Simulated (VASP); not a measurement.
# Al2Cu (I4/mcm) in VASP: notebook, part 2 of 2

VASP 6.6.1.

**3. Single point, PBE (strain -0.030 along x and y, -0.015 along z)**

File INCAR:

```
PREC = Accurate
ENCUT = 520
EDIFF = 1E-6
ISMEAR = 0
SIGMA = 0.15
LREAL = F
LASPH = T
NELM = 60
ALGO = Fast
ISIF = 2
LWAVE = F
LCHARG = F
GGA = PE
NBANDS = 26
```

File KPOINTS:

```
regular mesh
0
Gamma
  12 12 12
```

File POSCAR:

```
Al2Cu
1.0
   -2.9354032152      2.9354032152      2.4049931884
    2.9354032152     -2.9354032152      2.4049931884
    2.9354032152      2.9354032152     -2.4049931884
Al Cu
4 2
Direct
    0.1587211842      0.6587211842      0.8174423684
    0.6587211842      0.8412788158      0.5000000000
    0.8412788158      0.3412788158      0.1825576316
    0.3412788158      0.1587211842      0.5000000000
    0.7500000000      0.7500000000      0.0000000000
    0.2500000000      0.2500000000      0.0000000000
```

Potentials or basis: VASP PAW PBE potentials, release 64 (Al, Cu).

Run with:

```bash
cat potpaw_PBE.64/Al/POTCAR potpaw_PBE.64/Cu/POTCAR > POTCAR
mpirun -np 1 vasp_std > vasp.out
```

OUTCAR:

```text
PREC = Accurate
   ENCUT = 520
   EDIFF = 1E-6
   ISMEAR = 0
   LREAL = F
   LASPH = T
   NELM = 60
   ISIF = 2
   GGA = PE

 ion  position               nearest neighbor table
   1  0.159  0.659  0.817-   5 2.52   6 2.52   5 2.52   6 2.52   3 2.64   3 2.84   3 2.84   2 3.04
                             4 3.04   4 3.04   2 3.04   2 3.12   4 3.12   4 3.12   2 3.12
   2  0.659  0.841  0.500-   6 2.52   5 2.52   5 2.52   6 2.52   4 2.64   4 2.84   4 2.84   1 3.04
                             3 3.04   1 3.04   3 3.04   1 3.12   3 3.12   3 3.12   1 3.12
   3  0.841  0.341  0.183-   5 2.52   6 2.52   5 2.52   6 2.52   1 2.64   1 2.84   1 2.84   4 3.04
                             2 3.04   2 3.04   4 3.04   4 3.12   2 3.12   4 3.12   2 3.12
   4  0.341  0.159  0.500-   5 2.52   6 2.52   6 2.52   5 2.52   2 2.64   2 2.84   2 2.84   1 3.04
                             3 3.04   1 3.04   3 3.04   1 3.12   3 3.12   1 3.12   3 3.12
   5  0.750  0.750  0.000-   6 2.40   6 2.40   1 2.52   3 2.52   1 2.52   3 2.52   2 2.52   4 2.52
                             4 2.52   2 2.52
   6  0.250  0.250  0.000-   5 2.40   5 2.40   1 2.52   3 2.52   1 2.52   3 2.52   4 2.52   4 2.52
                             2 2.52   2 2.52

  LATTYP: Found a body centered tetragonal cell.
 ALAT       =     5.8708064304
 C/A-ratio  =     0.8193059052

  Lattice vectors:

 A1 = (  -2.9354032152,   2.9354032152,   2.4049931884)
 A2 = (   2.9354032152,  -2.9354032152,   2.4049931884)
 A3 = (   2.9354032152,   2.9354032152,  -2.4049931884)

Analysis of symmetry for initial positions (statically):
=====================================================================
 Subroutine PRICEL returns:
 Original cell was already a primitive cell.

 Routine SETGRP: Setting up the symmetry group for a
 body centered tetragonal supercell.

 Subroutine GETGRP returns: Found 16 space group operations
 (whereof  8 operations were pure point group operations)
 out of a pool of 16 trial point group operations.

The static configuration has the point symmetry C_4h.
 The point group associated with its full space group is D_4h.

Analysis of symmetry for dynamics (positions and initial velocities):
=====================================================================
 Subroutine PRICEL returns:
 Original cell was already a primitive cell.

 Routine SETGRP: Setting up the symmetry group for a
 body centered tetragonal supercell.

 Subroutine GETGRP returns: Found 16 space group operations
 (whereof  8 operations were pure point group operations)
 out of a pool of 16 trial point group operations.

The dynamic configuration has the point symmetry C_4h.
 The point group associated with its full space group is D_4h.

 Subroutine INISYM returns: Found 16 space group operations
 (whereof  8 operations are pure point group operations),
 and found     1 'primitive' translations

----------------------------------------------------------------------------------------

                                     Primitive cell

  volume of cell :      82.8914

  direct lattice vectors                    reciprocal lattice vectors
    -2.935403215  2.935403215  2.404993188     0.000000000  0.170334350  0.207900797
     2.935403215 -2.935403215  2.404993188     0.170334350  0.000000000  0.207900797
     2.935403215  2.935403215 -2.404993188     0.170334350  0.170334350  0.000000000

  length of vectors
     4.797621943  4.797621943  4.797621943     0.268768548  0.268768548  0.240889149

[... 68 lines left out ...]
 -0.416667  0.166667  0.000000     16.000000
 [... further k-points ...]
   k-points           NKPTS =    163   k-points in BZ     NKDIM =    163   number of bands    NBANDS=     26
   number of dos      NEDOS =    301   number of ions     NIONS =      6
   total plane-waves  NPLWV =  46656
   dimension x,y,z NGX =    36 NGY =   36 NGZ =   36
   dimension x,y,z NGXF=    72 NGYF=   72 NGZF=   72
   ions per type =               4   2
   NGX,Y,Z   is equivalent  to a cutoff of  12.47, 12.47, 12.47 a.u.
   NGXF,Y,Z  is equivalent  to a cutoff of  24.95, 24.95, 24.95 a.u.
 SYSTEM =  unknown system
   PREC   = accura    normal or accurate (medium, high low for compatibility)
   ISTART =      0    job   : 0-new  1-cont  2-samecut
   ICHARG =      2    charge: 1-file 2-atom 10-const
   ISPIN  =      1    spin polarized calculation?
   LNONCOLLINEAR =      F non collinear calculations
   LSORBIT =      F    spin-orbit coupling
   LASPH  =      T    aspherical Exc in radial PAW
   ENCUT  =  520.0 eV  38.22 Ry    6.18 a.u.   8.92  8.92  8.92*2*pi/ulx,y,z
   NELM   =     60;   NELMIN=  2; NELMDL= -5     # of ELM steps
   EDIFF  = 0.1E-05   stopping-criterion for ELM
   LREAL  =      F    real-space projection
   EDIFFG = 0.1E-04   stopping-criterion for IOM
   NSW    =      0    number of steps for IOM
   IBRION =     -1    ionic relax: 0-MD 1-quasi-New 2-CG
   NFREE  =      0    steps in history (QN), initial steepest desc. (CG)
   ISIF   =      2    stress and relaxation
   ISYM   =      2    0-nonsym 1-usesym 2-fastsym
   POTIM  = 0.5000    time-step for ionic-motion
   TEBEG  =    0.0;   TEEND  =   0.0 temperature during run
   PSTRESS=    0.0 pullay stress
   NELECT =      34.0000    total number of electrons
   NUPDOWN=      -1.0000    fix difference up-down
   EMIN   =  10.00;   EMAX   =-10.00  energy-range for DOS
   EFERMI =   0.00;   METHOD = LEGACY
   ISMEAR =     0;   SIGMA  =   0.15  broadening in eV -4-tet -1-fermi 0-gaus
   EFERMI_NEDOS =   21; number of points for ismear=-14 and -15
   IALGO  =     68    algorithm
   IMIX   =      4    mixing-type and parameters
     AMIX     =   0.40;   BMIX     =  1.00
     AMIX_MAG =   1.60;   BMIX_MAG =  1.00
  volume/ion in A,a.u.               =      13.82        93.23
  Fermi-wavevector in a.u.,A,eV,Ry     =   1.216367  2.298601 20.130486  1.479549
  Thomas-Fermi vector in A             =   2.351723
   LORBIT       =      0    0 simple, 1 ext, 2 COOP (PROOUT), +10 PAW based schemes
   GGA     = PE    functional components
   LHFCALC =     F    Hartree Fock is set to
   AEXX    =    0.0000 exact exchange contribution
   IVDW    =     0    specifies the selected vdW correction
   LEPSILON=     F    determine dielectric tensor
   LRPA    =     F    only Hartree local field effects (RPA)
 non-spin polarized calculation
 RMM-DIIS sequential band-by-band and
 Gauss-broadening in eV      SIGMA  =   0.15
  energy-cutoff  :      520.00
  volume of cell :       82.89
 maximum number of plane-waves:      2253
   NGX = 17   NGY = 17   NGZ = 17

 number of electron      34.0000040 magnetization

 Free energy of the ion-electron system (eV)
  ---------------------------------------------------
  ext. energy  EPLUGINS =         0.00000000
  ---------------------------------------------------
  free energy    TOTEN  =       -23.19643263 eV

  energy without entropy =      -23.17349508  energy(sigma->0) =      -23.18496385

 E-fermi :   8.8311     XC(G=0): -11.1791

 val. band max:        8.8194111506   @ k =   0.5000   0.1667   0.0833
 cond. band min:       8.8330788177   @ k =   0.3333   0.2500   0.0000
 fundamental gap:      0.0136676671
 Fermi energy:         8.8311178248

 k-point     1 :       0.0000    0.0000    0.0000
  band No.  band energies     occupation
      1      -2.4605      2.00000
      2       3.1935      2.00000
      3       3.3401      2.00000
      4       3.3401      2.00000
      5       3.4146      2.00000
      6       4.3467      2.00000
[... 685 lines left out ...]
     25      15.0636      0.00000
     26      16.3426      0.00000

 [... further k-points ...]

------------------------ aborting loop because EDIFF is reached ----------------------------------------

  FORCE on cell =-STRESS in cart. coord.  units (eV):
  Direction    XX          YY          ZZ          XY          YZ          ZX
  --------------------------------------------------------------------------------------
  -------------------------------------------------------------------------------------
  Total        5.3199335      5.3199335      3.9220038      0.0000000     -0.0000000      0.0000000
  in kB      102.8270579    102.8270579     75.8069850      0.0000000     -0.0000000      0.0000000
  external PRESSURE =      93.8203670 kB  Pullay stress =       0.0000000 kB

 VOLUME and BASIS-vectors are now :
 -----------------------------------------------------------------------------
  energy-cutoff  :      520.00
  volume of cell :       82.89
      direct lattice vectors                 reciprocal lattice vectors
    -2.935403215  2.935403215  2.404993188     0.000000000  0.170334350  0.207900797
     2.935403215 -2.935403215  2.404993188     0.170334350  0.000000000  0.207900797
     2.935403215  2.935403215 -2.404993188     0.170334350  0.170334350  0.000000000

 POSITION                                       TOTAL-FORCE (eV/Angst)
 -----------------------------------------------------------------------------------
      3.86722      0.93182     -0.00000        -0.011416     -0.011416     -0.000000
      2.00358      0.93182      2.40499         0.011416     -0.011416     -0.000000
     -0.93182      2.00358      2.40499         0.011416      0.011416      0.000000
      0.93182      2.00358      0.00000        -0.011416      0.011416     -0.000000
      0.00000      0.00000      3.60749        -0.000000      0.000000     -0.000000
      0.00000      0.00000      1.20250        -0.000000      0.000000     -0.000000
 -----------------------------------------------------------------------------------
    total drift:                                0.000000     -0.000000      0.000000

  FREE ENERGIE OF THE ION-ELECTRON SYSTEM (eV)
  ---------------------------------------------------
  free  energy   TOTEN  =       -23.1964326276 eV

  energy  without entropy=      -23.1734950809  energy(sigma->0) =      -23.18496385
```

stdout:

```text
POSCAR found type information on POSCAR AlCu
 POSCAR found :  2 types and       6 ions
 scaLAPACK will be used
 LDA part: xc-table for (Slater+PW92), standard interpolation
 POSCAR, INCAR and KPOINTS ok, starting setup
 FFT: planning ... GRIDC
 FFT: planning ... GRID_SOFT
 FFT: planning ... GRID
 WAVECAR not read
 entering main loop
WARNING in EDDRMM: call to ZHEGV failed, returncode =   8  4     26
```

Run time: 14 min. Hardware: 1 thread of Intel Xeon 8259CL, shared host; peak memory 0.42 GiB.

Results:

| Item | Value |
| --- | --- |
| Free energy | -23.1964 eV |
| Pressure | 9.4 GPa |
| Largest force | 0.016 eV/Å |
| Band gap on the k mesh | zero (bands 17 and 18 overlap by 4.44 eV) |

Forces on the atoms (eV/Å):
```
Al  -0.011 -0.011  0.000
Al   0.011 -0.011  0.000
Al   0.011  0.011  0.000
Al  -0.011  0.011  0.000
Cu   0.000  0.000  0.000
Cu   0.000  0.000  0.000
```

Caveat: the cell differs from its parent crystal (strain -0.030 along x and y, -0.015 along z); the cell stands under pressure.

**4. Single point, PBE (strain -0.030 along x and y, +0.000 along z)**

File INCAR:

```
SYSTEM = Al2Cu
PREC = Accurate
ENCUT = 520
EDIFF = 1E-6
ISMEAR = 0
SIGMA = 0.15
LREAL = .FALSE.
LASPH = .TRUE.
NELM = 60
ALGO = Fast
ISIF = 2
LWAVE = .FALSE.
LCHARG = .FALSE.
GGA = PE
NBANDS = 26
```

File KPOINTS:

```
regular mesh
0
G
  12 12 12
  0 0 0
```

POSCAR: that of step 3 with these lines changed.

```diff
@@ -2,5 +2,5 @@
 1.0
-   -2.9354032152      2.9354032152      2.4049931884
-    2.9354032152     -2.9354032152      2.4049931884
-    2.9354032152      2.9354032152     -2.4049931884
+   -2.9354032152      2.9354032152      2.4416174502
+    2.9354032152     -2.9354032152      2.4416174502
+    2.9354032152      2.9354032152     -2.4416174502
 Al Cu
```

Run with:

```bash
cat potpaw_PBE.64/Al/POTCAR potpaw_PBE.64/Cu/POTCAR > POTCAR
mpirun -np 1 vasp_std > vasp.out
```

Wall time 14 min (1 thread of Intel Xeon 8259CL, shared host); peak memory 0.42 GiB.

The run converged. Its results:

```yaml
Free_energy: -23.2435 eV
Pressure: 7.1 GPa
Largest_force: 0.044 eV/Å
Band_gap_on_the_k_mesh: zero (bands 17 and 18 overlap by 4.25 eV)
```

Forces in eV/Å, atoms in the order of the input:
```
Al   0.031  0.031  0.000
Al  -0.031  0.031  0.000
Al  -0.031 -0.031  0.000
Al   0.031 -0.031  0.000
Cu   0.000  0.000  0.000
Cu   0.000  0.000  0.000
```

Stress tensor (GPa, compression positive):
```
8.58 0.00 0.00
0.00 8.58 0.00
0.00 0.00 4.16
```

Levels at points of the mesh, in eV from the Fermi level:
| k point | band 15 | band 16 | band 17 | band 18 | band 19 | band 20 |
| --- | --- | --- | --- | --- | --- | --- |
| (0.00, 0.00, 0.00) | -1.65 | -1.38 | -1.38 | -0.96 | -0.14 | 0.00 |
| (0.50, 0.00, 0.00) | -2.67 | -2.67 | 0.36 | 0.36 | 4.05 | 4.05 |
| (0.50, 0.50, 0.00) | -1.38 | -1.35 | -0.85 | -0.84 | 1.07 | 1.61 |
| (0.50, 0.50, 0.50) | -3.43 | -2.00 | 2.52 | 2.96 | 2.96 | 3.55 |

Caveat: the cell differs from its parent crystal (strain -0.030 along x and y, +0.000 along z); the cell stands under pressure.

**5. Single point, PBE (strain -0.015 along x and y, -0.030 along z)**

File INCAR:

```
SYSTEM = Al2Cu
PREC = Accurate
ENCUT = 520
EDIFF = 1E-6
ISMEAR = 0
SIGMA = 0.15
LREAL = .FALSE.
LASPH = .TRUE.
NELM = 80
ALGO = Fast
ISIF = 2
LWAVE = .FALSE.
LCHARG = .TRUE.
GGA = PE
LELF = .TRUE.
LVHAR = .TRUE.
NBANDS = 26
```

File KPOINTS:

```
Automatic mesh
0
G
  12 12 12
  0 0 0
```

POSCAR: that of step 4 with these lines changed.

```diff
@@ -2,5 +2,5 @@
 1.0
-   -2.9354032152      2.9354032152      2.4416174502
-    2.9354032152     -2.9354032152      2.4416174502
-    2.9354032152      2.9354032152     -2.4416174502
+   -2.9807960485      2.9807960485      2.3683689267
+    2.9807960485     -2.9807960485      2.3683689267
+    2.9807960485      2.9807960485     -2.3683689267
 Al Cu
```

Run with:

```bash
cat potpaw_PBE.64/Al/POTCAR potpaw_PBE.64/Cu/POTCAR > POTCAR
mpirun -np 1 vasp_std > vasp.out
```

Run time: 12 min. Hardware: 1 thread of Intel Xeon 8259CL, shared host; peak memory 0.42 GiB.

It converged, with:

| Property | Result |
| --- | --- |
| Free energy | -23.2674 eV |
| Pressure | 7.2 GPa |
| Largest force | 0.105 eV/Å |
| Band gap on the k mesh | zero (bands 17 and 18 overlap by 4.54 eV) |

Forces in eV/Å, atoms in the order of the input:
```
Al  -0.074 -0.074  0.000
Al   0.074 -0.074  0.000
Al   0.074  0.074  0.000
Al  -0.074  0.074  0.000
Cu   0.000  0.000  0.000
Cu   0.000  0.000  0.000
```

Stress tensor (GPa, compression positive):
```
6.56 0.00 0.00
0.00 6.56 0.00
0.00 0.00 8.35
```

Levels at points of the mesh, in eV from the Fermi level:
```tsv
k point	band 15	band 16	band 17	band 18	band 19	band 20
(0.00, 0.00, 0.00)	-1.37	-1.27	-1.27	-0.91	-0.12	0.00
(0.50, 0.00, 0.00)	-2.71	-2.71	0.19	0.19	4.11	4.11
(0.50, 0.50, 0.00)	-1.64	-1.44	-0.84	-0.61	0.75	1.25
(0.50, 0.50, 0.50)	-3.34	-1.83	2.72	2.99	2.99	3.39
```

Caveat: the cell differs from its parent crystal (strain -0.015 along x and y, -0.030 along z); the cell stands under pressure.

**6. The runs side by side**

| cell | gap on the mesh (eV) | pressure (GPa) | largest force (eV/Å) |
| --- | --- | --- | --- |
| a = 4.779 Å, angles 104.2, 104.2, 120.6°, 6 atoms | none | 11.5 | 0.08 |
| a = 4.798 Å, angles 104.6, 104.6, 119.8°, 6 atoms | none | 9.4 | 0.02 |
| a = 4.816 Å, angles 104.9, 104.9, 119.1°, 6 atoms | none | 7.1 | 0.04 |
| a = 4.835 Å, angles 103.9, 103.9, 121.3°, 6 atoms | none | 7.2 | 0.10 |

Alike in all rows: task single point; level PBE; potentials or basis VASP PAW PBE potentials, release 64 (Al, Cu); no spin polarisation; k mesh 12 × 12 × 12; cutoff (eV) 520; smearing gaussian 0.15 eV.

Caveats: the cell stands under pressure.

Total energies depend on the potentials used, so only differences within one code and one set of settings carry meaning.

The gap in the log of VASP goes by the Fermi energy; the results here count the filled bands.